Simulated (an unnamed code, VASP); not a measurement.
**GaAs: VASP beside the unnamed code**

```
Ga As
1.0
     0.00000    2.76050    2.93974
     2.76050    0.00000    2.93974
     2.76050    2.76050    0.00000
Ga As
1 1
Cartesian
  0.0000 0.0000 0.0000
  1.3802 1.3802 1.4699
```

Change from the starting cell: strained cell.

Alike in both runs: functional PBE; k mesh 10 × 10 × 10; occupations gaussian, width 0.02 eV; no spin polarisation.

The unnamed code relaxed the structure, and its values are those at the end. VASP's run is a single point on that final structure, the one shown.

|  | VASP | unnamed code |
| --- | --- | --- |
| version | VASP 6.6.1 | unnamed code |
| potentials or method | VASP PAW PBE potentials, release 64 (Ga_d, As) | scalar-relativistic, plane waves, PAW |
| plane-wave cutoff (eV) | 500 | 420 |
| valence electrons in the cell | 18 | 28 |

|  | VASP | unnamed code | unnamed code less VASP |
| --- | --- | --- | --- |
| gap on the k mesh at the Fermi level (eV) | 0.42 | 0.41 | -0.005 |
| least direct gap on the mesh (eV) | 0.42 | 0.41 | -0.005 |
| pressure (GPa) | 4.1 | 3.9 | -0.18 |

The functional is the same, so the differences come from potentials, cutoffs and numerics. VASP's potentials hold 18 valence electrons a cell and the unnamed code's 28, so a difference there can come from the potentials and not from the codes. The unnamed code's warnings: stress scf threshold loose.

How long it took:

- unnamed code: 3.9 s of wall time on 4 threads of an AMD EPYC 7R43 (Zen 3), started by `dft run input.yaml --threads 4 --pin off --max-ram 8192MiB --backend cpu --events-out ev --progress --plain --runs-dir out`.

Each time is that of a single run on a shared host, so it is rough. The unnamed code's time covers its whole relaxation. The unnamed code was a development build.
